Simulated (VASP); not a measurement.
Runs of VASP 6.6.1 on SiO. The structure is that of space group P6_3/mmc (No. 194), or close to it. The cells are those of the table. 

| task | spin | cell | k mesh | cutoff (eV) | smearing | gap on the mesh (eV) | pressure (GPa) | relaxed volume (Å³/atom) |
| --- | --- | --- | --- | --- | --- | --- | --- | --- |
| single point | off | a = 3.439, b = 3.439, c = 6.851 Å, angles 90.0, 90.0, 120.0°, 4 atoms | 12 × 12 × 6 | 520 | gaussian 0.01 eV | 0.11 | 0.1 | - |
| relaxation of cell and atoms | off | relaxed from a = 2.964, b = 2.964, c = 7.885 Å, angles 90.0, 90.0, 120.0°, 4 atoms | 6 × 6 × 2 | 600 | gaussian 0.1 eV | (a) | 0.3 | 16.55 |
| relaxation of cell and atoms | off | relaxed from a = 3.431, b = 3.431, c = 6.793 Å, angles 90.0, 90.0, 120.0°, 4 atoms | 12 × 12 × 6 | 600 | gaussian 0.01 eV | (b) | 0.0 | 17.42 |
| single point | off | a = 3.431, b = 3.431, c = 6.793 Å, angles 90.0, 90.0, 120.0°, 4 atoms | 6 × 6 × 2 | 520 | gaussian 0.1 eV | 0.13 | 0.1 | - |
| single point | off | a = 2.964, b = 2.964, c = 7.885 Å, angles 90.0, 90.0, 120.0°, 4 atoms | 6 × 6 × 2 | 520 | gaussian 0.1 eV | none | (c) | - |
| single point | collinear, ferromagnetic start | a = 2.964, b = 2.964, c = 7.885 Å, angles 90.0, 90.0, 120.0°, 4 atoms | 6 × 6 × 2 | 520 | gaussian 0.1 eV | none | 30.5 | - |

Alike in all rows: level PBE; potentials or basis VASP PAW PBE potentials, release 64 (Si, O).

Q: Fill in the values left out.

A: (a) 0.19; (b) 0.12; (c) 30.4.

Caveats: some runs use coarse meshes; a cell axis changed by over 15 % at a fixed basis, so the end point is rough (at least some runs).

A k mesh can miss the band edges.

A gap of «none» marks levels without a gap at the run's occupations.

Wall-clock times with 4 atoms in the input: PBE single point (4 runs), 7.5 to 65 s each; PBE cell relaxation (2 runs), 59 to 77 s each. They ran on one MPI rank of Intel Xeon 6975P-C (Granite Rapids). Launch command: `mpirun -np 1 vasp_std > vasp.out`. The times give a sense of scale, and aren't a controlled comparison. The hosts were shared, so the times are rough.
